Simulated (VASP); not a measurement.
# Li4Nb4O11 (a cell with a defect) in VASP: a series of runs, part 2 of 2

VASP 6.6.1. The steps go on from the part before.

**4. Single point, PBEsol**

INCAR

```
ALGO = Normal ; EDIFF = 1E-6
ENCUT = 520 ; GGA = PS
ISIF = 2 ; ISMEAR = 0
LASPH = True ; LCHARG = True
LELF = True ; LREAL = Auto
LVHAR = True ; LWAVE = False
NBANDS = 80 ; NELECT = 128.0
NELM = 60 ; PREC = Accurate
SIGMA = 0.05
```

KPOINTS

```
k-points
0
Gamma
  4 4 4
```

POSCAR

```
Li4Nb4O11
1.0
    5.1950821957      0.0000000000      0.0000000000
    0.0000000000      2.9993821042     -4.7271664166
    0.0000000000      5.9987642083      4.7271664167
Li Nb O
4 4 11
Direct
    0.0000000000      0.2865432153      0.3567283924
    0.5000000000      0.7865432153      0.8567283924
    0.0000000000      0.7134567847      0.6432716076
    0.5000000000      0.2134567847      0.1432716076
    0.0000000000      0.7111568631      0.1444215685
    0.5000000000      0.2111568631      0.6444215685
    0.0000000000      0.2888431369      0.8555784315
    0.5000000000      0.7888431369      0.3555784315
    0.8020967884      0.0253128181      0.7589912829
    0.3020967884      0.5253128181      0.2589912829
    0.3273039138      0.1547135204      0.8883919851
    0.3705992977      0.8526167320      0.5862951967
    0.8705992977      0.3526167320      0.0862951967
    0.1979032116      0.9746871819      0.2410087171
    0.6979032116      0.4746871819      0.7410087171
    0.1726960862      0.3452864796      0.6116080149
    0.7242268751      0.7817685123      0.2038601122
    0.6294007023      0.1473832680      0.4137048033
    0.1294007023      0.6473832680      0.9137048033
```

Potentials or basis: VASP PAW PBE potentials, release 64 (Li_sv, Nb_sv, O).

Launch:

```sh
cat potpaw_PBE.64/Li_sv/POTCAR potpaw_PBE.64/Nb_sv/POTCAR potpaw_PBE.64/O/POTCAR > POTCAR
mpirun -np 1 vasp_std > vasp.out
```

OUTCAR:

```text
EDIFF = 1E-6
   ENCUT = 520
   GGA = PS
   ISIF = 2
   ISMEAR = 0
   LASPH = True
   LREAL = Auto
   NELECT = 128.0
   NELM = 60
   PREC = Accurate

 ion  position               nearest neighbor table
   1  0.000  0.287  0.357-  18 2.14  16 2.14  14 2.14  10 2.24  13 2.24
   2  0.500  0.787  0.857-  19 2.14  15 2.14   9 2.24  11 2.24  12 2.24
   3  0.000  0.713  0.643-  12 2.14   9 2.14  15 2.24  16 2.24  19 2.24
   4  0.500  0.213  0.143-  13 2.14  11 2.14  10 2.14  14 2.24  18 2.24
   5  0.000  0.711  0.144-  17 1.54  14 1.89  19 1.89  10 2.12  13 2.12
   6  0.500  0.211  0.644-  16 1.89  15 1.89  18 1.89  11 2.12   9 2.12  12 2.12
   7  0.000  0.289  0.856-  11 1.89   9 1.89  13 1.89  16 2.12  15 2.12  19 2.12
   8  0.500  0.789  0.356-  17 1.64  10 1.89  12 1.89  14 2.12  18 2.12
   9  0.802  0.025  0.759-   7 1.89   6 2.12   3 2.14   2 2.24
  10  0.302  0.525  0.259-   8 1.89   5 2.12   4 2.14   1 2.24
  11  0.327  0.155  0.888-   7 1.89   6 2.12   4 2.14   2 2.24
  12  0.371  0.853  0.586-   8 1.89   6 2.12   3 2.14   2 2.24
  13  0.871  0.353  0.086-   7 1.89   5 2.12   4 2.14   1 2.24
  14  0.198  0.975  0.241-   5 1.89   8 2.12   1 2.14   4 2.24
  15  0.698  0.475  0.741-   6 1.89   7 2.12   2 2.14   3 2.24
[... 236 lines left out ...]
      2     -51.5295      2.00000
      3     -50.5573      2.00000
      4     -50.4959      2.00000
      5     -38.9932      2.00000
      6     -38.9173      2.00000
[... 1885 lines left out ...]
     75       8.4713      0.00000
     76       8.5398      0.00000

 [... further k-points ...]

 [bands above 76 left out]

------------------------ aborting loop because EDIFF is reached ----------------------------------------

  FORCE on cell =-STRESS in cart. coord.  units (eV):
  Direction    XX          YY          ZZ          XY          YZ          ZX
  --------------------------------------------------------------------------------------
  -------------------------------------------------------------------------------------
  Total       22.2133777     -4.0830836    -15.9520799    -20.7437892      6.9925034     -6.9772071
  in kB      161.0567080    -29.6041430   -115.6595593   -150.4015482     50.6987090    -50.5878047
  external PRESSURE =       5.2643352 kB  Pullay stress =       0.0000000 kB

 VOLUME and BASIS-vectors are now :
 -----------------------------------------------------------------------------
  energy-cutoff  :      520.00
  volume of cell :      220.98
      direct lattice vectors                 reciprocal lattice vectors
     5.195082196  0.000000000  0.000000000     0.192489736  0.000000000  0.000000000
     0.000000000  2.999382104 -4.727166417     0.000000000  0.111134001 -0.141028813
     0.000000000  5.998764208  4.727166417     0.000000000  0.111134001  0.070514406

 POSITION                                       TOTAL-FORCE (eV/Angst)
 -----------------------------------------------------------------------------------
      0.00000      2.99938      0.33178         0.393539     -0.317732      0.690766
      2.59754      7.49846      0.33178        -0.362277     -0.702032     -0.432601
      0.00000      5.99876     -0.33178         0.461360      0.934352      0.581385
      2.59754      1.49969     -0.33178        -0.288964      0.161550     -0.564429
      0.00000      2.99938     -2.67905        22.926548    -11.223457      1.253876
      2.59754      4.49907      2.04811        -0.491132      1.376515      0.454945
[... 11 lines left out ...]
      3.26979      2.92378      1.25895         0.388941     -1.419761     -0.224400
      0.67225      7.42285      1.25895        -0.771133      0.824159     -0.501270
 -----------------------------------------------------------------------------------
    total drift:                                0.001178     -0.002063     -0.000986

  FREE ENERGIE OF THE ION-ELECTRON SYSTEM (eV)
  ---------------------------------------------------
  free  energy   TOTEN  =      -161.0927792498 eV

  energy  without entropy=     -161.0927792498  energy(sigma->0) =     -161.09277925
```

Wall time 28 min (1 thread of Intel Xeon 8481C, shared host); peak memory 0.55 GiB.

What came out:

```
Free energy   : -161.0928 eV
Largest force : 25.557 eV/Å
```

Forces on the atoms (eV/Å):
```
Li    0.394  -0.318   0.691
Li   -0.362  -0.702  -0.433
Li    0.461   0.934   0.581
Li   -0.289   0.162  -0.564
Nb   22.927 -11.223   1.254
Nb   -0.491   1.377   0.455
Nb    0.466  -1.085  -0.262
Nb  -14.937   9.337   4.566
O    -0.093  -0.061   0.330
O    -0.652   0.602  -0.201
O     0.108   0.019   0.126
O     0.740  -0.276   0.370
O    -0.307   1.623   0.475
O     1.535   0.515   0.821
O     0.083  -0.082  -0.438
O    -0.179  -0.004  -0.197
O    -9.022  -0.222  -6.850
O     0.389  -1.420  -0.224
O    -0.771   0.824  -0.501
```

Levels at points of the mesh, in eV from the Fermi level:
```tsv
k point	band 60	band 61	band 62	band 63	band 64	band 65	band 66	band 67	band 68	band 69
(0.00, 0.00, 0.00)	-0.97	-0.85	-0.83	-0.78	-0.40	1.51	2.36	2.84	3.18	3.55
(0.50, 0.00, 0.00)	-0.98	-0.94	-0.85	-0.56	-0.52	1.99	2.22	2.79	2.95	3.50
(0.00, 0.50, 0.00)	-0.98	-0.95	-0.91	-0.56	-0.51	1.73	2.56	2.86	3.30	3.54
(0.50, 0.50, 0.00)	-0.92	-0.88	-0.76	-0.58	-0.55	2.02	2.24	2.84	3.11	3.54
(0.00, 0.00, 0.50)	-1.06	-0.95	-0.81	-0.59	-0.42	1.68	2.32	2.80	3.25	3.60
(0.50, 0.00, 0.50)	-0.97	-0.89	-0.83	-0.55	-0.50	2.04	2.20	2.80	2.97	3.43
(0.00, 0.50, 0.50)	-1.03	-0.80	-0.76	-0.60	-0.54	1.74	2.50	2.83	3.22	3.63
(0.50, 0.50, 0.50)	-1.03	-0.97	-0.86	-0.61	-0.49	2.10	2.25	2.82	3.16	3.42
```

Caveat: the cell carries a net charge on a neutralising background, which shifts energy and pressure; the cell differs from its parent crystal (atoms taken out, atom 17 moved 0.333 of the way to it and -0.000 Å across, host rigid); the cell is charged against a uniform background, so pressure and absolute levels hang on convention; the cutoff is under 1.25 times the usual one of these potentials, so pressure, stress and relaxed cells hold a basis-set (Pulay) error; the PAW data sets were made with another functional, which shifts forces and pressure a little.
